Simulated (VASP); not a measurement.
Here is a VASP 6.6.1 calculation.

File INCAR:

```
SYSTEM = Ge
  PREC = Accurate
  ENCUT = 520
  EDIFF = 1E-8
  ISMEAR = -1
  SIGMA = 0.05
  LREAL = .False.
  LASPH = .True.
  NELM = 100
  ALGO = Normal
  ISIF = 2
  LWAVE = .False.
  LCHARG = .False.
  GGA = PE
  LEFG = .True.
  NBANDS = 13
```

The input KPOINTS:

```
regular mesh
0
Gamma
  13 13 13
  0 0 0
```

File POSCAR:

```
Ge
1.0
    2.7120739282      0.0000000000      0.0000000000
    0.0000000000      2.7120739282      0.0000000000
    0.0000000000      0.0000000000      2.7120739282
Ge
1
Direct
    0.0000000000      0.0000000000      0.0000000000
```

Potentials or basis: VASP PAW PBE potentials, release 64 (Ge_d).

Run with:

```sh
$ cat potpaw_PBE.64/Ge_d/POTCAR > POTCAR
$ mpirun -np 1 vasp_std > vasp.out
```

Task: Predict the band gap on the k mesh.

Result: Zero (band 7 reaches 12.48 eV, above the bottom of band 8 at 3.65 eV).

Task: What does it give for the pressure?

Result: 0.0 GPa.

Caveat: without QUAD_EFG the Cq values of the log hold for a quadrupole moment of 1 mb, not for the nuclei.

The VASP run behind this needed 24 s of wall time on one MPI rank of Intel Xeon 8259CL. The host was shared, so the time is rough.
